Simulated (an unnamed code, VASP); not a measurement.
**Two plane-wave programs on Si**

```
Si
1.0
     3.80169    0.00000    0.00000
    -1.90084    3.29236    0.00000
     0.00000    0.00000    6.28869
Si
4
Cartesian
  0.0000 2.1949 0.3364
  1.9008 1.0975 3.4808
  0.0000 2.1949 2.8079
  1.9008 1.0975 5.9523
```

Alike in both runs: task single point; functional LDA; k mesh 12 × 12 × 6; occupations gaussian, width 0.03 eV; no spin polarisation.

```csv
,VASP,unnamed code
version,VASP 6.6.1,unnamed code
potentials or method,"VASP PAW LDA potentials, release 64 (Si), cutoff 520 eV","scalar-relativistic, plane waves, PAW"
valence electrons in the cell,16,16
```

|  | VASP | unnamed code | unnamed code less VASP |
| --- | --- | --- | --- |
| gap on the k mesh at the Fermi level (eV) | none | none | - |
| pressure (GPa) | 0.7 | 0.6 | -0.06 |
| traceless stress, the component that is largest in VASP (GPa) | -4.76 | -4.75 | +0.011 |
| rms of the force components (eV/Å) | 0.745 | 0.745 | 0.0000 |

LDA's correlation is that of Perdew and Zunger in VASP and of Perdew and Wang (1992) in the unnamed code. Atom by atom the forces differ by 0.000 eV/Å (rms over components). A gap of «none» marks a metal or a gap that the smearing closes.

Run times:

- unnamed code: 5.9 s of wall time on 2 threads of an Arm Neoverse N1, started by `dft run input.yaml --threads 2 --pin off --max-ram 4096MiB --backend cpu --events-out ev --progress --plain --runs-dir out`.

Each time is that of a single run on a host shared with other jobs, which can slow it. A time includes anything else that the run computed. The unnamed code was a development build.
